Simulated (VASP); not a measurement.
# H (Cmce) in VASP: single point with r2SCAN

Aim: the single point of H with r2SCAN.

All numbers are computed with VASP 6.6.1; they aren't measurements. Logs are shortened: lines on timing, memory, paths and dates and some standing lists are left out, and cuts for length are marked.

**1. The cell of the first run**

It takes space group Cmce (No. 64, orthorhombic). Conventional cell: a = 5.247 Å, b = 5.134 Å, c = 4.142 Å, α = 90.00°, β = 90.00°, γ = 90.00°. H (site symmetry m) has 1 H at 0.74 Å within 1.0 Å.

**2. Single point, r2SCAN**

Input file POSCAR:

```
H
1.0
    2.6234813799     -2.5669048168      0.0000000000
    2.6234813799      2.5669048168      0.0000000000
    0.0000000000      0.0000000000      4.1418180000
H
4
Direct
    0.9532956300      0.0467043700      0.0685088900
    0.4532956300      0.5467043700      0.4314911100
    0.5467043700      0.4532956300      0.5685088900
    0.0467043700      0.9532956300      0.9314911100
```

Input file INCAR.step1:

```
SYSTEM = H
PREC = Accurate
ENCUT = 550
ISMEAR = 0
SIGMA = 0.1
LREAL = .False.
LASPH = .True.
NELM = 120
NBANDS = 10
GGA = PE
ALGO = Normal
EDIFF = 1E-5
LWAVE = .True.
LCHARG = .False.
GGA_COMPAT = .False.
```

Input file INCAR.step2:

```
SYSTEM = H
PREC = Accurate
ENCUT = 550
EDIFF = 1E-6
ISMEAR = 0
SIGMA = 0.1
LREAL = .False.
LASPH = .True.
NELM = 120
ALGO = Normal
ISIF = 2
LWAVE = .False.
LCHARG = .True.
METAGGA = R2SCAN
LMIXTAU = .True.
LELF = .True.
LVHAR = .True.
NBANDS = 10
ISTART = 1
GGA_COMPAT = .False.
```

Input file KPOINTS:

```
Automatic mesh
0
Gamma
  6 6 4
  0 0 0
```

Potentials or basis: VASP PAW PBE potentials, release 64 (H).

Command:

```console
cat potpaw_PBE.64/H/POTCAR > POTCAR
cp INCAR.step1 INCAR
mpirun -np 1 vasp_std > vasp.out
cp INCAR.step2 INCAR
mpirun -np 1 vasp_std > vasp.out
```

OUTCAR:

```text
SYSTEM = H
   PREC = Accurate
   ENCUT = 550
   EDIFF = 1E-6
   ISMEAR = 0
   LREAL = .False.
   LASPH = .True.
   NELM = 120
   ISIF = 2
   METAGGA = R2SCAN
   ISTART = 1

 ion  position               nearest neighbor table
   1  0.953  0.047  0.069-   4 0.74
   2  0.453  0.547  0.431-   3 0.74
   3  0.547  0.453  0.569-   2 0.74
   4  0.047  0.953  0.931-   1 0.74

  LATTYP: Found a base centered orthorhombic cell.
 ALAT       =     5.1338096336
 B/A-ratio  =     1.0220407717
 C/A-ratio  =     0.8067728053

  Lattice vectors:

 A1 = (  -2.6234813799,  -2.5669048168,   0.0000000000)
 A2 = (   2.6234813799,  -2.5669048168,   0.0000000000)
 A3 = (   0.0000000000,   0.0000000000,   4.1418180000)

Analysis of symmetry for initial positions (statically):
=====================================================================
 Subroutine PRICEL returns:
 Original cell was already a primitive cell.

 Routine SETGRP: Setting up the symmetry group for a
 base centered orthorhombic supercell.

 Subroutine GETGRP returns: Found  8 space group operations
 (whereof  4 operations were pure point group operations)
 out of a pool of  8 trial point group operations.

The static configuration has the point symmetry C_2h.
 The point group associated with its full space group is D_2h.

Analysis of symmetry for dynamics (positions and initial velocities):
=====================================================================
 Subroutine PRICEL returns:
 Original cell was already a primitive cell.

 Routine SETGRP: Setting up the symmetry group for a
 base centered orthorhombic supercell.

 Subroutine GETGRP returns: Found  8 space group operations
 (whereof  4 operations were pure point group operations)
 out of a pool of  8 trial point group operations.

The dynamic configuration has the point symmetry C_2h.
 The point group associated with its full space group is D_2h.

 Subroutine INISYM returns: Found  8 space group operations
 (whereof  4 operations are pure point group operations),
 and found     1 'primitive' translations

----------------------------------------------------------------------------------------

                                     Primitive cell

  volume of cell :      55.7839

  direct lattice vectors                    reciprocal lattice vectors
     2.623481380 -2.566904817  0.000000000     0.190586449 -0.194787121  0.000000000
     2.623481380  2.566904817  0.000000000     0.190586449  0.194787121  0.000000000
     0.000000000  0.000000000  4.141818000     0.000000000  0.000000000  0.241439870

  length of vectors
     3.670375306  3.670375306  4.141818000     0.272516453  0.272516453  0.241439870

  position of ions in fractional coordinates (direct lattice)
     0.953295630  0.046704370  0.068508890
     0.453295630  0.546704370  0.431491110
     0.546704370  0.453295630  0.568508890
     0.046704370  0.953295630  0.931491110

  ion indices of the primitive-cell ions
   primitive index   ion index
                 1           1
                 2           2
                 3           3
                 4           4

----------------------------------------------------------------------------------------

 KPOINTS: Automatic mesh

Automatic generation of k-mesh.
 Grid dimensions read from file:
 generate k-points for:    6    6    4

 Generating k-lattice:

  Cartesian coordinates                     Fractional coordinates (reciprocal lattice)
     0.031764408 -0.032464520  0.000000000     0.166666667  0.000000000  0.000000000
     0.031764408  0.032464520  0.000000000     0.000000000  0.166666667  0.000000000
     0.000000000  0.000000000  0.060359968     0.000000000  0.000000000  0.250000000

  Length of vectors
     0.045419409  0.045419409  0.060359968

  Shift w.r.t. Gamma in fractional coordinates (k-lattice)
     0.000000000  0.000000000  0.000000000

 Subroutine IBZKPT returns following result:
 ===========================================

 Found     39 irreducible k-points:

 Following reciprocal coordinates:
            Coordinates               Weight
  0.000000  0.000000  0.000000      1.000000
  0.166667  0.000000  0.000000      4.000000
  0.333333  0.000000  0.000000      4.000000
  0.500000  0.000000  0.000000      2.000000
  0.166667  0.166667  0.000000      2.000000
  0.333333  0.166667  0.000000      4.000000
[... 16 lines left out ...]
  0.333333  0.333333  0.250000      4.000000
  0.500000  0.333333  0.250000      8.000000
 [... further k-points ...]
   k-points           NKPTS =     39   k-points in BZ     NKDIM =     39   number of bands    NBANDS=     10
   number of dos      NEDOS =    301   number of ions     NIONS =      4
   total plane-waves  NPLWV =  25088
   dimension x,y,z NGX =    28 NGY =   28 NGZ =   32
   dimension x,y,z NGXF=    56 NGYF=   56 NGZF=   64
   ions per type =               4
   NGX,Y,Z   is equivalent  to a cutoff of  12.68, 12.68, 12.84 a.u.
   NGXF,Y,Z  is equivalent  to a cutoff of  25.36, 25.36, 25.69 a.u.
 SYSTEM =  H
   PREC   = accura    normal or accurate (medium, high low for compatibility)
   ISTART =      1    job   : 0-new  1-cont  2-samecut
   ICHARG =      0    charge: 1-file 2-atom 10-const
   ISPIN  =      1    spin polarized calculation?
   LNONCOLLINEAR =      F non collinear calculations
   LSORBIT =      F    spin-orbit coupling
   LASPH  =      T    aspherical Exc in radial PAW
   ENCUT  =  550.0 eV  40.42 Ry    6.36 a.u.   7.02  7.02  7.92*2*pi/ulx,y,z
   NELM   =    120;   NELMIN=  2; NELMDL=  0     # of ELM steps
   EDIFF  = 0.1E-05   stopping-criterion for ELM
   LREAL  =      F    real-space projection
   EDIFFG = 0.1E-04   stopping-criterion for IOM
   NSW    =      0    number of steps for IOM
   IBRION =     -1    ionic relax: 0-MD 1-quasi-New 2-CG
   NFREE  =      0    steps in history (QN), initial steepest desc. (CG)
   ISIF   =      2    stress and relaxation
   ISYM   =      2    0-nonsym 1-usesym 2-fastsym
   POTIM  = 0.5000    time-step for ionic-motion
   TEBEG  =    0.0;   TEEND  =   0.0 temperature during run
   PSTRESS=    0.0 pullay stress
   NELECT =       4.0000    total number of electrons
   NUPDOWN=      -1.0000    fix difference up-down
   EMIN   =  10.00;   EMAX   =-10.00  energy-range for DOS
   EFERMI =   0.00;   METHOD = LEGACY
   ISMEAR =     0;   SIGMA  =   0.10  broadening in eV -4-tet -1-fermi 0-gaus
   EFERMI_NEDOS =   21; number of points for ismear=-14 and -15
   IALGO  =     38    algorithm
   IMIX   =      4    mixing-type and parameters
     AMIX     =   0.40;   BMIX     =  1.00
     AMIX_MAG =   1.60;   BMIX_MAG =  1.00
  volume/ion in A,a.u.               =      13.95        94.11
  Fermi-wavevector in a.u.,A,eV,Ry     =   0.680130  1.285259  6.293739  0.462577
  Thomas-Fermi vector in A             =   1.758530
   LORBIT       =      0    0 simple, 1 ext, 2 COOP (PROOUT), +10 PAW based schemes
   METAGGA = R2SCAN    functional components
   LHFCALC =     F    Hartree Fock is set to
   AEXX    =    0.0000 exact exchange contribution
   IVDW    =     0    specifies the selected vdW correction
   LEPSILON=     F    determine dielectric tensor
   LRPA    =     F    only Hartree local field effects (RPA)
 non-spin polarized calculation
 Gauss-broadening in eV      SIGMA  =   0.10
  energy-cutoff  :      550.00
  volume of cell :       55.78
 maximum number of plane-waves:      1652
   NGX = 15   NGY = 15   NGZ = 15

 number of electron       4.0000002 magnetization

 Free energy of the ion-electron system (eV)
  ---------------------------------------------------
  ext. energy  EPLUGINS =         0.00000000
  ---------------------------------------------------
  free energy    TOTEN  =       -13.81441542 eV

  energy without entropy =      -13.81441542  energy(sigma->0) =      -13.81441542

 E-fermi :  -8.6345     XC(G=0):  -4.8193

 val. band max:       -9.0504972065   @ k =   0.0000   0.0000   0.0000
 cond. band min:       1.0464685142   @ k =   0.5000   0.0000   0.5000
 fundamental gap:     10.0969657207
 Fermi energy:        -8.6344963194

 k-point     1 :       0.0000    0.0000    0.0000
  band No.  band energies     occupation
      1     -10.8321      2.00000
      2      -9.0505      2.00000
      3       3.2157      0.00000
      4       4.7636      0.00000
      5       4.9959      0.00000
      6       7.2900      0.00000
      7       7.6015      0.00000
      8       9.2015      0.00000
      9      11.0308      0.00000
     10      11.8202      0.00000

 k-point     2 :       0.1667    0.0000    0.0000
  band No.  band energies     occupation
      1     -10.6868      2.00000
      2      -9.1226      2.00000
      3       3.3344      0.00000
      4       4.2027      0.00000
      5       4.4982      0.00000
      6       6.5798      0.00000
      7       8.2922      0.00000
      8      10.0571      0.00000
      9      11.7622      0.00000
     10      11.7816      0.00000

 k-point     3 :       0.3333    0.0000    0.0000
  band No.  band energies     occupation
      1     -10.2971      2.00000
      2      -9.3688      2.00000
      3       3.0422      0.00000
      4       3.0771      0.00000
      5       4.7380      0.00000
      6       6.6497      0.00000
      7       8.9084      0.00000
      8       9.4172      0.00000
      9      10.8282      0.00000
     10      12.9120      0.00000

 k-point     4 :       0.5000    0.0000    0.0000
  band No.  band energies     occupation
      1      -9.7976      2.00000
      2      -9.7976      2.00000
      3       2.6960      0.00000
      4       2.6960      0.00000
      5       5.8225      0.00000
      6       5.8225      0.00000
      7       9.4034      0.00000
      8       9.4034      0.00000
      9      10.9031      0.00000
     10      10.9031      0.00000
[... 222 lines left out ...]
 k-point    22 :      -0.1667    0.1667    0.2500
  band No.  band energies     occupation
      1     -10.3160      2.00000
      2      -9.3572      2.00000
      3       2.1929      0.00000
      4       2.7754      0.00000
      5       5.4216      0.00000
      6       7.1187      0.00000
      7       9.7202      0.00000
      8       9.7901      0.00000
      9      11.5010      0.00000
     10      12.4823      0.00000

 k-point    23 :       0.3333    0.3333    0.2500
  band No.  band energies     occupation
      1      -9.8412      2.00000
      2      -9.4001      2.00000
      3       2.0929      0.00000
      4       3.1200      0.00000
      5       3.1393      0.00000
      6       6.8606      0.00000
      7       6.9236      0.00000
      8       9.9083      0.00000
      9      10.2974      0.00000
     10      12.3311      0.00000

 k-point    24 :       0.5000    0.3333    0.2500
  band No.  band energies     occupation
      1      -9.6167      2.00000
      2      -9.5118      2.00000
      3       1.8133      0.00000
      4       2.7699      0.00000
      5       4.0205      0.00000
      6       5.4702      0.00000
      7       7.5659      0.00000
      8       8.4862      0.00000
      9      10.9065      0.00000
     10      11.6500      0.00000

 [... further k-points ...]
[... 5 lines left out ...]
  --------------------------------------------------------------------------------------
  -------------------------------------------------------------------------------------
  Total       -0.0248805     -0.0485834     -0.0389372      0.0000000     -0.0000000      0.0000000
  in kB       -0.7145973     -1.3953720     -1.1183198      0.0000000     -0.0000000      0.0000000
  external PRESSURE =      -1.0760964 kB  Pullay stress =       0.0000000 kB

 VOLUME and BASIS-vectors are now :
 -----------------------------------------------------------------------------
  energy-cutoff  :      550.00
  volume of cell :       55.78
      direct lattice vectors                 reciprocal lattice vectors
     2.623481380 -2.566904817  0.000000000     0.190586449 -0.194787121  0.000000000
     2.623481380  2.566904817  0.000000000     0.190586449  0.194787121  0.000000000
     0.000000000  0.000000000  4.141818000     0.000000000  0.000000000  0.241439870

 POSITION                                       TOTAL-FORCE (eV/Angst)
 -----------------------------------------------------------------------------------
      2.62348     -2.32713      0.28375         0.000000     -0.019226     -0.022228
      2.62348      0.23977      1.78716         0.000000     -0.019226      0.022228
      2.62348     -0.23977      2.35466         0.000000      0.019226     -0.022228
      2.62348      2.32713      3.85807         0.000000      0.019226      0.022228
 -----------------------------------------------------------------------------------
    total drift:                                0.000000     -0.000000      0.000000

  FREE ENERGIE OF THE ION-ELECTRON SYSTEM (eV)
  ---------------------------------------------------
  free  energy   TOTEN  =       -13.8144154165 eV

  energy  without entropy=      -13.8144154165  energy(sigma->0) =      -13.81441542
```

It took 64 s on 1 thread of Intel Xeon 8481C, shared host; peak memory 0.16 GiB.

What came out:

```
Free energy            : -13.8144 eV
Pressure               : -0.1 GPa
Largest force          : 0.029 eV/Å
Band gap on the k mesh : 10.10 eV (least direct gap 10.71 eV)
```

Forces on the atoms (eV/Å):
```
H    0.000 -0.019 -0.022
H    0.000 -0.019  0.022
H    0.000  0.019 -0.022
H    0.000  0.019  0.022
```

Levels at points of the mesh, in eV from the valence-band top:
| k point | band 1 | band 2 | band 3 | band 4 | band 5 |
| --- | --- | --- | --- | --- | --- |
| (0.00, 0.00, 0.00) | -1.78 | 0.00 | 12.27 | 13.81 | 14.05 |
| (0.50, 0.00, 0.00) | -0.75 | -0.75 | 11.75 | 11.75 | 14.87 |
| (0.50, 0.50, 0.00) | -0.59 | -0.42 | 10.44 | 11.36 | 15.01 |
| (0.00, 0.00, 0.50) | -0.89 | -0.89 | 11.39 | 11.39 | 16.69 |
| (0.50, 0.00, 0.50) | -0.62 | -0.62 | 10.10 | 10.10 | 17.24 |
| (0.50, 0.50, 0.50) | -0.41 | -0.41 | 11.86 | 11.86 | 13.60 |

Caveat: the PAW data sets were made with another functional, which shifts forces and pressure a little.
